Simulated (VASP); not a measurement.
A run of VASP 6.6.1:

Contents of INCAR:

```
SYSTEM = Cs8Sn8SbI23
  PREC = Accurate
  ENCUT = 520
  EDIFF = 1E-6
  ISMEAR = -1
  SIGMA = 0.05
  LREAL = Auto
  LASPH = .TRUE.
  NELM = 100
  ALGO = Normal
  ISIF = 2
  LWAVE = .FALSE.
  LCHARG = .FALSE.
  GGA = PS
  NBANDS = 201
  NELECT = 352.0
  ISYM = 0
```

KPOINTS

```
Automatic mesh
0
Gamma
  1 1 1
  0.25 0.25 0.25
```

Contents of POSCAR:

```
Cs8Sn8SbI23
1.0
   12.3144620000      0.0000000000      0.0000000000
    0.0000000000     12.3144620000      0.0000000000
    0.0000000000      0.0000000000     12.3144620000
Cs Sn I Sb
8 8 23 1
Direct
    0.0211990000      0.0196850000      0.0024940000
    0.0246080000      0.0245480000      0.5009910000
    0.0230600000      0.4796290000      0.0009410000
    0.0225870000      0.4762440000      0.4980190000
    0.4789520000      0.0212970000      0.0011180000
    0.4753010000      0.0235360000      0.5015120000
    0.4784100000      0.4780920000      0.9992230000
    0.4782550000      0.4751310000      0.4965770000
    0.2513380000      0.2512150000      0.2753380000
    0.2481500000      0.2483530000      0.7252680000
    0.2505850000      0.7506590000      0.2496830000
    0.2492070000      0.7487470000      0.7506750000
    0.7509840000      0.2498150000      0.2494850000
    0.7488010000      0.2491280000      0.7507050000
    0.7504700000      0.7498350000      0.2502520000
    0.7492110000      0.7491440000      0.7498430000
    0.2502060000      0.2494340000      0.0001460000
    0.2489970000      0.7498140000      0.0002030000
    0.2505630000      0.7503920000      0.5002790000
    0.7487270000      0.2510090000      0.0000240000
    0.7507650000      0.2478900000      0.5002200000
    0.7510940000      0.7478070000      0.0001690000
    0.7491490000      0.7507910000      0.5001450000
    0.9986210000      0.2492540000      0.2404050000
    0.9970020000      0.2505070000      0.7606040000
    0.0007440000      0.7517150000      0.2505960000
    0.9997000000      0.7466710000      0.7497820000
    0.5026650000      0.2517450000      0.2413340000
    0.5009800000      0.2466890000      0.7594490000
    0.5002470000      0.7481060000      0.2494840000
    0.4990100000      0.7517630000      0.7512590000
    0.2516000000      0.9983200000      0.2412680000
    0.2463640000      0.9971540000      0.7598510000
    0.2504790000      0.5024430000      0.2406940000
    0.2509970000      0.5010880000      0.7601370000
    0.7499670000      0.0000340000      0.2479860000
    0.7520140000      0.9995260000      0.7514140000
    0.7517120000      0.4994520000      0.2523380000
    0.7454360000      0.4988300000      0.7483130000
    0.2497660000      0.2506200000      0.5002750000
```

Potentials or basis: VASP PAW PBE potentials, release 64 (Cs_sv, Sn_d, I, Sb).

Command:

```sh
$ cat potpaw_PBE.64/Cs_sv/POTCAR potpaw_PBE.64/Sn_d/POTCAR potpaw_PBE.64/I/POTCAR potpaw_PBE.64/Sb/POTCAR > POTCAR
$ mpirun -np 1 vasp_std > vasp.out
```

Hardware: 1 thread of Intel(R) Xeon(R) 6975P-C (Granite Rapids), with other jobs on the host.

Q: Estimate the wall time of this run.

A: It took 43 min on 1 thread of Intel(R) Xeon(R) 6975P-C (Granite Rapids), on a shared host, peak memory 2.1 GiB. Counts: scf iterations 18, k points 4.
